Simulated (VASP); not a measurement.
# CsPbCl3 (Pm-3m) in VASP: further runs

The runs below take CsPbCl3 through single point, with PBE+D3(BJ), PBE.

Everything below comes from runs of VASP 6.6.1. Logs are shortened: lines on timing, memory, paths and dates and some standing lists are left out, and cuts for length are marked.

## Step 1: The cell of the first run

It takes space group Pm-3m (No. 221, cubic). The conventional cell has a = 5.680 Å, b = 5.680 Å, c = 5.680 Å, α = 90.00°, β = 90.00°, γ = 90.00°. Within 5.3 Å of Cs (site symmetry m-3m) lie 12 Cl at 4.02 Å and 8 Pb at 4.92 Å. Within 3.7 Å of Pb (site symmetry m-3m) lie 6 Cl at 2.84 Å. Cl (site symmetry 4/mmm) has 2 Pb at 2.84 Å within 3.7 Å.

## Step 2: Single point, PBE+D3(BJ)

File INCAR:

```
SYSTEM = CsPbCl3
ALGO     = Normal         ! electronic algorithm
EDIFF    = 1E-6           ! SCF threshold, eV
ENCUT    = 500            ! plane-wave cutoff, eV
GGA      = PE             ! functional
GGA_COMPAT= .False.      
ISIF     = 2              ! what is computed and relaxed
ISMEAR   = 0              ! smearing method
ISYM     = 0            
IVDW     = 12             ! dispersion correction
LASPH    = .True.         ! aspherical terms in the spheres
LCHARG   = .True.         ! write CHGCAR
LELF     = .True.         ! ELF
LREAL    = .False.        ! projectors in reciprocal space
LVHAR    = .True.       
LWAVE    = .False.        ! write WAVECAR
NBANDS   = 30             ! bands
NELM     = 120            ! most SCF steps
PREC     = Accurate       ! precision mode
SIGMA    = 0.01           ! smearing width, eV
```

File KPOINTS:

```
Automatic mesh
0
Gamma
  2 2 2
  0 0 0.5
```

File POSCAR:

```
CsPbCl3
1.0
    5.6798447700      0.0000000000      0.0000000000
    0.0000000000      5.6798447700      0.0000000000
    0.0000000000      0.0000000000      5.6798447700
Cs Pb Cl
1 1 3
Direct
    0.0000000000      0.0000000000      0.0000000000
    0.5000000000      0.5000000000      0.5000000000
    0.0000000000      0.5000000000      0.5000000000
    0.5000000000      0.0000000000      0.5000000000
    0.5000000000      0.5000000000      0.0000000000
```

Potentials or basis: VASP PAW PBE potentials, release 64 (Cs_sv, Pb_d, Cl).

Command:

```sh
$ cat potpaw_PBE.64/Cs_sv/POTCAR potpaw_PBE.64/Pb_d/POTCAR potpaw_PBE.64/Cl/POTCAR > POTCAR
$ mpirun -np 1 vasp_std > vasp.out
```

OUTCAR:

```text
SYSTEM = CsPbCl3
   EDIFF = 1E-6
   ENCUT = 500
   GGA = PE
   ISIF = 2
   ISMEAR = 0
   ISYM = 0
   IVDW = 12
   LASPH = .True.
   LREAL = .False.
   NELM = 120
   PREC = Accurate
 IVDW          = 12

 ion  position               nearest neighbor table
   1  0.000  0.000  0.000-
   2  0.500  0.500  0.500-   3 2.84   4 2.84   5 2.84   5 2.84   4 2.84   3 2.84
   3  0.000  0.500  0.500-   2 2.84   2 2.84
   4  0.500  0.000  0.500-   2 2.84   2 2.84
   5  0.500  0.500  0.000-   2 2.84   2 2.84

IMPORTANT INFORMATION: All symmetrisations will be switched off!
NOSYMM: (Re-)initialisation of all symmetry stuff for point group C_1.

----------------------------------------------------------------------------------------

                                     Primitive cell

  volume of cell :     183.2354

  direct lattice vectors                    reciprocal lattice vectors
     5.679844770  0.000000000  0.000000000     0.176061150  0.000000000  0.000000000
     0.000000000  5.679844770  0.000000000     0.000000000  0.176061150  0.000000000
     0.000000000  0.000000000  5.679844770     0.000000000  0.000000000  0.176061150

  length of vectors
     5.679844770  5.679844770  5.679844770     0.176061150  0.176061150  0.176061150

  position of ions in fractional coordinates (direct lattice)
     0.000000000  0.000000000  0.000000000
     0.500000000  0.500000000  0.500000000
     0.000000000  0.500000000  0.500000000
     0.500000000  0.000000000  0.500000000
     0.500000000  0.500000000  0.000000000

  ion indices of the primitive-cell ions
   primitive index   ion index
                 1           1
                 2           2
                 3           3
                 4           4
                 5           5

----------------------------------------------------------------------------------------

 KPOINTS: Automatic mesh

Automatic generation of k-mesh.
 Grid dimensions read from file:
 generate k-points for:    2    2    2

 Generating k-lattice:

  Cartesian coordinates                     Fractional coordinates (reciprocal lattice)
     0.088030575  0.000000000  0.000000000     0.500000000  0.000000000  0.000000000
     0.000000000  0.088030575  0.000000000     0.000000000  0.500000000  0.000000000
     0.000000000  0.000000000  0.088030575     0.000000000  0.000000000  0.500000000

  Length of vectors
     0.088030575  0.088030575  0.088030575

  Shift w.r.t. Gamma in fractional coordinates (k-lattice)
     0.000000000  0.000000000  0.500000000

 Subroutine IBZKPT returns following result:
 ===========================================

 Found     12 irreducible k-points:

 Following reciprocal coordinates:
            Coordinates               Weight
  0.000000  0.000000  0.250000      2.000000
  0.250000  0.000000  0.000000      2.000000
  0.000000  0.250000  0.000000      2.000000
  0.500000  0.000000  0.250000      2.000000
  0.250000  0.500000  0.000000      2.000000
  0.000000  0.250000  0.500000      2.000000
  0.000000  0.500000  0.250000      2.000000
  0.500000  0.250000  0.000000      2.000000
 -0.250000  0.000000  0.500000      2.000000
  0.500000  0.500000  0.250000      2.000000
  0.250000  0.500000  0.500000      2.000000
  0.500000  0.250000  0.500000      2.000000
   k-points           NKPTS =     12   k-points in BZ     NKDIM =     12   number of bands    NBANDS=     30
   number of dos      NEDOS =    301   number of ions     NIONS =      5
   total plane-waves  NPLWV =  74088
   dimension x,y,z NGX =    42 NGY =   42 NGZ =   42
   dimension x,y,z NGXF=    84 NGYF=   84 NGZF=   84
   ions per type =               1   1   3
   NGX,Y,Z   is equivalent  to a cutoff of  12.29, 12.29, 12.29 a.u.
   NGXF,Y,Z  is equivalent  to a cutoff of  24.59, 24.59, 24.59 a.u.
 SYSTEM =  CsPbCl3
   PREC   = accura    normal or accurate (medium, high low for compatibility)
   ISTART =      0    job   : 0-new  1-cont  2-samecut
   ICHARG =      2    charge: 1-file 2-atom 10-const
   ISPIN  =      1    spin polarized calculation?
   LNONCOLLINEAR =      F non collinear calculations
   LSORBIT =      F    spin-orbit coupling
   LASPH  =      T    aspherical Exc in radial PAW
   ENCUT  =  500.0 eV  36.75 Ry    6.06 a.u.  10.36 10.36 10.36*2*pi/ulx,y,z
   NELM   =    120;   NELMIN=  2; NELMDL= -5     # of ELM steps
   EDIFF  = 0.1E-05   stopping-criterion for ELM
   LREAL  =      F    real-space projection
   EDIFFG = 0.1E-04   stopping-criterion for IOM
   NSW    =      0    number of steps for IOM
   IBRION =     -1    ionic relax: 0-MD 1-quasi-New 2-CG
   NFREE  =      0    steps in history (QN), initial steepest desc. (CG)
   ISIF   =      2    stress and relaxation
   ISYM   =      0    0-nonsym 1-usesym 2-fastsym
   POTIM  = 0.5000    time-step for ionic-motion
   TEBEG  =    0.0;   TEEND  =   0.0 temperature during run
   PSTRESS=    0.0 pullay stress
   NELECT =      44.0000    total number of electrons
   NUPDOWN=      -1.0000    fix difference up-down
   EMIN   =  10.00;   EMAX   =-10.00  energy-range for DOS
   EFERMI =   0.00;   METHOD = LEGACY
   ISMEAR =     0;   SIGMA  =   0.01  broadening in eV -4-tet -1-fermi 0-gaus
   EFERMI_NEDOS =   21; number of points for ismear=-14 and -15
   IALGO  =     38    algorithm
   IMIX   =      4    mixing-type and parameters
     AMIX     =   0.40;   BMIX     =  1.00
     AMIX_MAG =   1.60;   BMIX_MAG =  1.00
  volume/ion in A,a.u.               =      36.65       247.31
  Fermi-wavevector in a.u.,A,eV,Ry     =   1.017550  1.922891 14.087592  1.035409
  Thomas-Fermi vector in A             =   2.150958
   LORBIT       =      0    0 simple, 1 ext, 2 COOP (PROOUT), +10 PAW based schemes
   GGA     = PE    functional components
   LHFCALC =     F    Hartree Fock is set to
   AEXX    =    0.0000 exact exchange contribution
   IVDW    =    12    specifies the selected vdW correction
   LEPSILON=     F    determine dielectric tensor
   LRPA    =     F    only Hartree local field effects (RPA)
 non-spin polarized calculation
 Gauss-broadening in eV      SIGMA  =   0.01
  energy-cutoff  :      500.00
  volume of cell :      183.24
 maximum number of plane-waves:      4661
 NGX is ok and might be reduce to    42

 number of electron      44.0000021 magnetization

 Free energy of the ion-electron system (eV)
  ---------------------------------------------------
  ext. energy  EPLUGINS =         0.00000000
  ---------------------------------------------------
  free energy    TOTEN  =       -17.37932435 eV

  energy without entropy =      -17.37932435  energy(sigma->0) =      -17.37932435

 E-fermi :   0.8130     XC(G=0):  -7.6495

 val. band max:        0.7518784450   @ k =   0.2500   0.5000   0.5000
 cond. band min:       3.6633023288   @ k =   0.5000   0.5000   0.2500
 fundamental gap:      2.9114238838
 Fermi energy:         0.8130200378

 k-point     1 :       0.0000    0.0000    0.2500
  band No.  band energies     occupation
      1     -19.8532      2.00000
      2     -15.3613      2.00000
      3     -15.3211      2.00000
      4     -15.1766      2.00000
      5     -15.1766      2.00000
      6     -15.1760      2.00000
[... 22 lines left out ...]
     29       6.9623      0.00000
     30       7.6799      0.00000

 k-point     2 :       0.2500    0.0000    0.0000
  band No.  band energies     occupation
      1     -19.8532      2.00000
      2     -15.3613      2.00000
      3     -15.3211      2.00000
      4     -15.1766      2.00000
      5     -15.1766      2.00000
      6     -15.1760      2.00000
[... 22 lines left out ...]
     29       6.9623      0.00000
     30       7.6799      0.00000

 k-point     3 :       0.0000    0.2500    0.0000
  band No.  band energies     occupation
      1     -19.8532      2.00000
      2     -15.3613      2.00000
      3     -15.3211      2.00000
      4     -15.1766      2.00000
      5     -15.1766      2.00000
      6     -15.1760      2.00000
[... 22 lines left out ...]
     29       6.9623      0.00000
     30       7.6799      0.00000

 k-point     4 :       0.5000    0.0000    0.2500
  band No.  band energies     occupation
      1     -19.8516      2.00000
      2     -15.3366      2.00000
      3     -15.2603      2.00000
      4     -15.1778      2.00000
      5     -15.1772      2.00000
      6     -15.1766      2.00000
[... 22 lines left out ...]
     29       7.4910      0.00000
     30       7.8278      0.00000

 k-point     5 :       0.2500    0.5000    0.0000
  band No.  band energies     occupation
      1     -19.8516      2.00000
      2     -15.3366      2.00000
      3     -15.2603      2.00000
      4     -15.1778      2.00000
      5     -15.1772      2.00000
      6     -15.1766      2.00000
[... 22 lines left out ...]
     29       7.4910      0.00000
     30       7.8278      0.00000

 k-point     6 :       0.0000    0.2500    0.5000
  band No.  band energies     occupation
      1     -19.8516      2.00000
      2     -15.3366      2.00000
      3     -15.2603      2.00000
      4     -15.1778      2.00000
      5     -15.1772      2.00000
      6     -15.1766      2.00000
[... 22 lines left out ...]
     29       7.4910      0.00000
     30       7.8278      0.00000

 k-point     7 :       0.0000    0.5000    0.2500
  band No.  band energies     occupation
      1     -19.8516      2.00000
      2     -15.3366      2.00000
      3     -15.2603      2.00000
      4     -15.1778      2.00000
      5     -15.1772      2.00000
      6     -15.1766      2.00000
[... 22 lines left out ...]
     29       7.4910      0.00000
     30       7.8279      0.00000

 k-point     8 :       0.5000    0.2500    0.0000
  band No.  band energies     occupation
      1     -19.8516      2.00000
      2     -15.3366      2.00000
      3     -15.2603      2.00000
      4     -15.1778      2.00000
      5     -15.1772      2.00000
      6     -15.1766      2.00000
[... 22 lines left out ...]
     29       7.4910      0.00000
     30       7.8278      0.00000

 k-point     9 :      -0.2500    0.0000    0.5000
  band No.  band energies     occupation
      1     -19.8516      2.00000
      2     -15.3366      2.00000
      3     -15.2603      2.00000
      4     -15.1778      2.00000
      5     -15.1772      2.00000
      6     -15.1766      2.00000
[... 22 lines left out ...]
     29       7.4910      0.00000
     30       7.8278      0.00000

 k-point    10 :       0.5000    0.5000    0.2500
  band No.  band energies     occupation
      1     -19.8503      2.00000
      2     -15.2768      2.00000
      3     -15.2280      2.00000
      4     -15.1783      2.00000
      5     -15.1777      2.00000
      6     -15.1777      2.00000
[... 22 lines left out ...]
     29       7.3079      0.00000
     30       7.7103      0.00000

 k-point    11 :       0.2500    0.5000    0.5000
  band No.  band energies     occupation
      1     -19.8503      2.00000
      2     -15.2768      2.00000
      3     -15.2280      2.00000
      4     -15.1783      2.00000
      5     -15.1777      2.00000
      6     -15.1777      2.00000
[... 22 lines left out ...]
     29       7.3079      0.00000
     30       7.7103      0.00000

 k-point    12 :       0.5000    0.2500    0.5000
  band No.  band energies     occupation
      1     -19.8503      2.00000
      2     -15.2768      2.00000
      3     -15.2280      2.00000
      4     -15.1783      2.00000
      5     -15.1777      2.00000
      6     -15.1777      2.00000
[... 22 lines left out ...]
     29       7.3079      0.00000
     30       7.7103      0.00000

------------------------ aborting loop because EDIFF is reached ----------------------------------------

 Edisp (eV)   -0.96377

 E8    (eV) :    -0.4441

  FORCE on cell =-STRESS in cart. coord.  units (eV):
  Direction    XX          YY          ZZ          XY          YZ          ZX
  --------------------------------------------------------------------------------------
  -------------------------------------------------------------------------------------
  Total       0.21947     0.21946     0.21948     0.00001    -0.00001    -0.00000
  in kB       1.91898     1.91895     1.91905     0.00008    -0.00013    -0.00002
  external pressure =        1.92 kB  Pullay stress =        0.00 kB

 VOLUME and BASIS-vectors are now :
 -----------------------------------------------------------------------------
  energy-cutoff  :      500.00
  volume of cell :      183.24
      direct lattice vectors                 reciprocal lattice vectors
     5.679844770  0.000000000  0.000000000     0.176061150  0.000000000  0.000000000
     0.000000000  5.679844770  0.000000000     0.000000000  0.176061150  0.000000000
     0.000000000  0.000000000  5.679844770     0.000000000  0.000000000  0.176061150

 POSITION                                       TOTAL-FORCE (eV/Angst)
 -----------------------------------------------------------------------------------
      0.00000      0.00000      0.00000        -0.000003      0.000000      0.000003
      2.83992      2.83992      2.83992         0.000013      0.000001     -0.000014
      0.00000      2.83992      2.83992        -0.000002     -0.000004      0.000006
      2.83992      0.00000      2.83992        -0.000009      0.000001     -0.000001
      2.83992      2.83992      0.00000         0.000001      0.000002      0.000006
 -----------------------------------------------------------------------------------
    total drift:                                0.000016     -0.000008     -0.000015

  FREE ENERGIE OF THE ION-ELECTRON SYSTEM (eV)
  ---------------------------------------------------
  free  energy   TOTEN  =       -18.3430991007 eV

  energy  without entropy=      -18.3430991007  energy(sigma->0) =      -18.34309910
```

Run time: 56 s. Hardware: 1 thread of Intel Xeon Platinum 8375C at 2.90GHz (Ice Lake), shared host; peak memory 0.28 GiB.

What came out:

* Free energy: -18.3431 eV
* Pressure: 0.2 GPa
* Band gap on the k mesh: 2.91 eV
* Dispersion energy per atom: -0.193 eV

Levels at points of the mesh, in eV from the valence-band top:
| k point | band 18 | band 19 | band 20 | band 21 | band 22 | band 23 | band 24 | band 25 | band 26 | band 27 |
| --- | --- | --- | --- | --- | --- | --- | --- | --- | --- | --- |
| (0.00, 0.00, 0.25) | -1.81 | -1.81 | -1.72 | -1.72 | -1.61 | 4.55 | 5.27 | 5.50 | 5.58 | 6.01 |

Caveat: the k points lie up to 0.55 Å⁻¹ apart; spin-orbit coupling is left out, which moves the levels of the heavy elements; a shifted mesh leaves out Γ, where band edges can lie. A k mesh can miss the band edges.

(Part 1 of 2 ends here.)
